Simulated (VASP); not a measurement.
# Ni2Te4O (P4/nbm) in VASP: single point with PBE

Aim: the single point of Ni2Te4O with PBE.

Everything below comes from runs of VASP 6.6.1. Logs are shortened: lines on timing, memory, paths and dates and some standing lists are left out, and cuts for length are marked.

## 1. The cell of the first run

The structure is tetragonal, space group P4/nbm (No. 125). Conventional cell: a = 8.005 Å, b = 8.005 Å, c = 6.310 Å, α = 90.00°, β = 90.00°, γ = 90.00°. O (site symmetry 422) has 8 Te at 3.38 Å and 4 Ni at 4.00 Å within 4.4 Å. Te (site symmetry m) has 2 Ni at 2.46 to 2.48 Å and 2 O at 3.38 Å within 3.4 Å. Within 3.3 Å of Ni (site symmetry -42m) lie 4 Te at 2.48 Å and 2 Ni at 3.16 Å. Within 3.3 Å of Ni (site symmetry -42m) lie 4 Te at 2.46 Å and 2 Ni at 3.16 Å.

## 2. Single point, PBE

File INCAR:

```
SYSTEM = Ni2Te4O
  ALGO = Normal
  EDIFF = 1E-6
  ENCUT = 520
  GGA = PE
  ISIF = 2
  ISMEAR = 0
  LASPH = .True.
  LCHARG = .False.
  LREAL = .False.
  LWAVE = .False.
  NBANDS = 63
  NELM = 100
  PREC = Accurate
  SIGMA = 0.1581
```

File KPOINTS:

```
Automatic mesh
0
Gamma
  3 3 3
  0.5 0.5 0.5
```

File POSCAR:

```
Ni2Te4O
1.0
    8.0047784200      0.0000000000      0.0000000000
    0.0000000000      8.0047784200      0.0000000000
    0.0000000000      0.0000000000      6.3100137200
O Te Ni
2 8 4
Direct
    0.2500000000      0.2500000000      0.0000000000
    0.7500000000      0.7500000000      0.0000000000
    0.9180000000      0.0820000000      0.7484000000
    0.4180000000      0.9180000000      0.7484000000
    0.5820000000      0.4180000000      0.7484000000
    0.0820000000      0.5820000000      0.7484000000
    0.9180000000      0.4180000000      0.2516000000
    0.4180000000      0.5820000000      0.2516000000
    0.5820000000      0.0820000000      0.2516000000
    0.0820000000      0.9180000000      0.2516000000
    0.7500000000      0.2500000000      0.0000000000
    0.2500000000      0.7500000000      0.0000000000
    0.7500000000      0.2500000000      0.5000000000
    0.2500000000      0.7500000000      0.5000000000
```

Potentials or basis: VASP PAW PBE potentials, release 64 (O, Te, Ni).

Started as:

```sh
cat potpaw_PBE.64/O/POTCAR potpaw_PBE.64/Te/POTCAR potpaw_PBE.64/Ni/POTCAR > POTCAR
mpirun -np 1 vasp_std > vasp.out
```

OUTCAR:

```text
SYSTEM = Ni2Te4O
   EDIFF = 1E-6
   ENCUT = 520
   GGA = PE
   ISIF = 2
   ISMEAR = 0
   LASPH = .True.
   LREAL = .False.
   NELM = 100
   PREC = Accurate

 ion  position               nearest neighbor table
   1  0.250  0.250  0.000-
   2  0.750  0.750  0.000-
   3  0.918  0.082  0.748-  13 2.46  11 2.48  10 3.64  10 3.68
   4  0.418  0.918  0.748-  14 2.46  12 2.48   9 3.64   9 3.68
   5  0.582  0.418  0.748-  13 2.46  11 2.48   8 3.64   8 3.68
   6  0.082  0.582  0.748-  14 2.46  12 2.48   7 3.64   7 3.68
   7  0.918  0.418  0.252-  13 2.46  11 2.48   6 3.64   6 3.68
   8  0.418  0.582  0.252-  14 2.46  12 2.48   5 3.64   5 3.68
   9  0.582  0.082  0.252-  13 2.46  11 2.48   4 3.64   4 3.68
  10  0.082  0.918  0.252-  14 2.46  12 2.48   3 3.64   3 3.68
  11  0.750  0.250  0.000-   3 2.48   5 2.48   7 2.48   9 2.48
  12  0.250  0.750  0.000-   4 2.48   6 2.48   8 2.48  10 2.48
  13  0.750  0.250  0.500-   3 2.46   5 2.46   7 2.46   9 2.46
  14  0.250  0.750  0.500-   4 2.46   6 2.46   8 2.46  10 2.46

  LATTYP: Found a simple tetragonal cell.
 ALAT       =     8.0047784200
 C/A-ratio  =     0.7882808729

  Lattice vectors:

 A1 = (   8.0047784200,   0.0000000000,   0.0000000000)
 A2 = (   0.0000000000,   8.0047784200,   0.0000000000)
 A3 = (   0.0000000000,   0.0000000000,   6.3100137200)

Analysis of symmetry for initial positions (statically):
=====================================================================
 Subroutine PRICEL returns:
 Original cell was already a primitive cell.

 Routine SETGRP: Setting up the symmetry group for a
 simple tetragonal supercell.

 Subroutine GETGRP returns: Found 16 space group operations
 (whereof  4 operations were pure point group operations)
 out of a pool of 16 trial point group operations.

The static configuration has the point symmetry C_2h.
 The point group associated with its full space group is D_4h.

Analysis of symmetry for dynamics (positions and initial velocities):
=====================================================================
 Subroutine PRICEL returns:
 Original cell was already a primitive cell.

 Routine SETGRP: Setting up the symmetry group for a
 simple tetragonal supercell.

 Subroutine GETGRP returns: Found 16 space group operations
 (whereof  4 operations were pure point group operations)
 out of a pool of 16 trial point group operations.

The dynamic configuration has the point symmetry C_2h.
 The point group associated with its full space group is D_4h.

 Subroutine INISYM returns: Found 16 space group operations
 (whereof  4 operations are pure point group operations),
 and found     1 'primitive' translations

----------------------------------------------------------------------------------------

                                     Primitive cell

  volume of cell :     404.3235

  direct lattice vectors                    reciprocal lattice vectors
     8.004778420  0.000000000  0.000000000     0.124925382  0.000000000  0.000000000
     0.000000000  8.004778420  0.000000000     0.000000000  0.124925382  0.000000000
     0.000000000  0.000000000  6.310013720     0.000000000  0.000000000  0.158478261

  length of vectors
     8.004778420  8.004778420  6.310013720     0.124925382  0.124925382  0.158478261

  position of ions in fractional coordinates (direct lattice)
     0.250000000  0.250000000  0.000000000
     0.750000000  0.750000000  0.000000000
     0.918000000  0.082000000  0.748400000
     0.418000000  0.918000000  0.748400000
     0.582000000  0.418000000  0.748400000
     0.082000000  0.582000000  0.748400000
     0.918000000  0.418000000  0.251600000
     0.418000000  0.582000000  0.251600000
     0.582000000  0.082000000  0.251600000
     0.082000000  0.918000000  0.251600000
     0.750000000  0.250000000  0.000000000
     0.250000000  0.750000000  0.000000000
     0.750000000  0.250000000  0.500000000
     0.250000000  0.750000000  0.500000000

  ion indices of the primitive-cell ions
   primitive index   ion index
                 1           1
                 2           2
                 3           3
                 4           4
                 5           5
                 6           6
                 7           7
                 8           8
                 9           9
                10          10
                11          11
                12          12
                13          13
                14          14

----------------------------------------------------------------------------------------

 KPOINTS: Automatic mesh

Automatic generation of k-mesh.
 Grid dimensions read from file:
 generate k-points for:    3    3    3

 Generating k-lattice:

  Cartesian coordinates                     Fractional coordinates (reciprocal lattice)
     0.041641794  0.000000000  0.000000000     0.333333333  0.000000000  0.000000000
     0.000000000  0.041641794  0.000000000     0.000000000  0.333333333  0.000000000
     0.000000000  0.000000000  0.052826087     0.000000000  0.000000000  0.333333333

  Length of vectors
     0.041641794  0.041641794  0.052826087

  Shift w.r.t. Gamma in fractional coordinates (k-lattice)
     0.500000000  0.500000000  0.500000000

 Subroutine IBZKPT returns following result:
 ===========================================

 Found      6 irreducible k-points:

 Following reciprocal coordinates:
            Coordinates               Weight
  0.166667  0.166667  0.166667      8.000000
  0.500000  0.166667  0.166667      8.000000
  0.500000  0.500000  0.166667      2.000000
  0.166667  0.166667  0.500000      4.000000
  0.500000  0.166667  0.500000      4.000000
  0.500000  0.500000  0.500000      1.000000
   k-points           NKPTS =      6   k-points in BZ     NKDIM =      6   number of bands    NBANDS=     63
   number of dos      NEDOS =    301   number of ions     NIONS =     14
   total plane-waves  NPLWV = 172800
   dimension x,y,z NGX =    60 NGY =   60 NGZ =   48
   dimension x,y,z NGXF=   120 NGYF=  120 NGZF=   96
   ions per type =               2   8   4
   NGX,Y,Z   is equivalent  to a cutoff of  12.46, 12.46, 12.65 a.u.
   NGXF,Y,Z  is equivalent  to a cutoff of  24.92, 24.92, 25.29 a.u.
 SYSTEM =  Ni2Te4O
   PREC   = accura    normal or accurate (medium, high low for compatibility)
   ISTART =      0    job   : 0-new  1-cont  2-samecut
   ICHARG =      2    charge: 1-file 2-atom 10-const
   ISPIN  =      1    spin polarized calculation?
   LNONCOLLINEAR =      F non collinear calculations
   LSORBIT =      F    spin-orbit coupling
   LASPH  =      T    aspherical Exc in radial PAW
   ENCUT  =  520.0 eV  38.22 Ry    6.18 a.u.  14.88 14.88 11.73*2*pi/ulx,y,z
   NELM   =    100;   NELMIN=  2; NELMDL= -5     # of ELM steps
   EDIFF  = 0.1E-05   stopping-criterion for ELM
   LREAL  =      F    real-space projection
   EDIFFG = 0.1E-04   stopping-criterion for IOM
   NSW    =      0    number of steps for IOM
   IBRION =     -1    ionic relax: 0-MD 1-quasi-New 2-CG
   NFREE  =      0    steps in history (QN), initial steepest desc. (CG)
   ISIF   =      2    stress and relaxation
   ISYM   =      2    0-nonsym 1-usesym 2-fastsym
   POTIM  = 0.5000    time-step for ionic-motion
   TEBEG  =    0.0;   TEEND  =   0.0 temperature during run
   PSTRESS=    0.0 pullay stress
   NELECT =     100.0000    total number of electrons
   NUPDOWN=      -1.0000    fix difference up-down
   EMIN   =  10.00;   EMAX   =-10.00  energy-range for DOS
   EFERMI =   0.00;   METHOD = LEGACY
   ISMEAR =     0;   SIGMA  =   0.16  broadening in eV -4-tet -1-fermi 0-gaus
   EFERMI_NEDOS =   21; number of points for ismear=-14 and -15
   IALGO  =     38    algorithm
   IMIX   =      4    mixing-type and parameters
     AMIX     =   0.40;   BMIX     =  1.00
     AMIX_MAG =   1.60;   BMIX_MAG =  1.00
  volume/ion in A,a.u.               =      28.88       194.89
  Fermi-wavevector in a.u.,A,eV,Ry     =   1.027618  1.941917 14.367745  1.055999
  Thomas-Fermi vector in A             =   2.161573
   LORBIT       =      0    0 simple, 1 ext, 2 COOP (PROOUT), +10 PAW based schemes
   GGA     = PE    functional components
   LHFCALC =     F    Hartree Fock is set to
   AEXX    =    0.0000 exact exchange contribution
   IVDW    =     0    specifies the selected vdW correction
   LEPSILON=     F    determine dielectric tensor
   LRPA    =     F    only Hartree local field effects (RPA)
 non-spin polarized calculation
 Gauss-broadening in eV      SIGMA  =   0.16
  energy-cutoff  :      520.00
  volume of cell :      404.32
 maximum number of plane-waves:     10910
 NGX is ok and might be reduce to    60
   NGX = 29   NGY = 29   NGZ = 23

 number of electron     100.0000000 magnetization

 number of electron      99.9999896 magnetization

 Free energy of the ion-electron system (eV)
  ---------------------------------------------------
  ext. energy  EPLUGINS =         0.00000000
  ---------------------------------------------------
  free energy    TOTEN  =       -50.48724040 eV

  energy without entropy =      -50.26643481  energy(sigma->0) =      -50.37683761

 E-fermi :   3.6614     XC(G=0):  -8.7749

 val. band max:        3.6505635359   @ k =   0.5000   0.1667   0.1667
 cond. band min:       3.7062176926   @ k =   0.5000   0.1667   0.1667
 fundamental gap:      0.0556541566
 Fermi energy:         3.6614255749

 k-point     1 :       0.1667    0.1667    0.1667
  band No.  band energies     occupation
      1     -11.7442      2.00000
      2     -11.7302      2.00000
      3      -8.1954      2.00000
      4      -7.6976      2.00000
      5      -7.3081      2.00000
      6      -7.1883      2.00000
[... 379 lines left out ...]
     61       8.4807      0.00000
     62       8.4807      0.00000
 [bands above 62 left out]

------------------------ aborting loop because EDIFF is reached ----------------------------------------

  FORCE on cell =-STRESS in cart. coord.  units (eV):
  Direction    XX          YY          ZZ          XY          YZ          ZX
  --------------------------------------------------------------------------------------
  -------------------------------------------------------------------------------------
  Total       -8.9125247     -8.9125247    -14.1002780      0.0000000     -0.0000000      0.0000000
  in kB      -35.3168852    -35.3168852    -55.8739435      0.0000000     -0.0000000      0.0000000
  external PRESSURE =     -42.1692380 kB  Pullay stress =       0.0000000 kB

 VOLUME and BASIS-vectors are now :
 -----------------------------------------------------------------------------
  energy-cutoff  :      520.00
  volume of cell :      404.32
      direct lattice vectors                 reciprocal lattice vectors
     8.004778420  0.000000000  0.000000000     0.124925382  0.000000000  0.000000000
     0.000000000  8.004778420  0.000000000     0.000000000  0.124925382  0.000000000
     0.000000000  0.000000000  6.310013720     0.000000000  0.000000000  0.158478261

 POSITION                                       TOTAL-FORCE (eV/Angst)
 -----------------------------------------------------------------------------------
      2.00119      2.00119      0.00000        -0.000000      0.000000     -0.000000
      6.00358      6.00358      0.00000        -0.000000      0.000000     -0.000000
      7.34839      0.65639      4.72241        -0.083191      0.083191      0.385261
      3.34600      7.34839      4.72241        -0.083191     -0.083191      0.385261
      4.65878      3.34600      4.72241         0.083191     -0.083191      0.385261
      0.65639      4.65878      4.72241         0.083191      0.083191      0.385261
      7.34839      3.34600      1.58760        -0.083191     -0.083191     -0.385261
      3.34600      4.65878      1.58760        -0.083191      0.083191     -0.385261
      4.65878      0.65639      1.58760         0.083191      0.083191     -0.385261
      0.65639      7.34839      1.58760         0.083191     -0.083191     -0.385261
      6.00358      2.00119      0.00000         0.000000      0.000000     -0.000000
      2.00119      6.00358      0.00000        -0.000000      0.000000     -0.000000
      6.00358      2.00119      3.15501        -0.000000      0.000000     -0.000000
      2.00119      6.00358      3.15501         0.000000      0.000000     -0.000000
 -----------------------------------------------------------------------------------
    total drift:                                0.000000     -0.000000      0.000000

  FREE ENERGIE OF THE ION-ELECTRON SYSTEM (eV)
  ---------------------------------------------------
  free  energy   TOTEN  =       -50.4872403982 eV

  energy  without entropy=      -50.2664348144  energy(sigma->0) =      -50.37683761
```

Run time: 4.1 min. Hardware: 1 thread of Intel Xeon Platinum 8488C (Sapphire Rapids), shared host; peak memory 0.48 GiB.

Results:

```
Free energy            : -50.4872 eV
Pressure               : -4.2 GPa
Largest force          : 0.403 eV/Å
Band gap on the k mesh : zero (bands 50 and 51 overlap by 0.56 eV)
```

Forces in eV/Å, atoms in the order of the input:
```
O    0.000  0.000  0.000
O    0.000  0.000  0.000
Te  -0.083  0.083  0.385
Te  -0.083 -0.083  0.385
Te   0.083 -0.083  0.385
Te   0.083  0.083  0.385
Te  -0.083 -0.083 -0.385
Te  -0.083  0.083 -0.385
Te   0.083  0.083 -0.385
Te   0.083 -0.083 -0.385
Ni   0.000  0.000  0.000
Ni   0.000  0.000  0.000
Ni   0.000  0.000  0.000
Ni   0.000  0.000  0.000
```

Caveat: the cell stands under tension; spin-orbit coupling is left out, which moves the levels of the heavy elements; the run has no spin polarisation; semilocal functionals often make such compounds metallic where correlation or magnetic order opens a gap, which also shifts bond lengths. Spin polarisation is off, so any magnetic state and its effect on volume and gap are missing.

The gap in the log of VASP goes by the Fermi energy; the results here count the filled bands.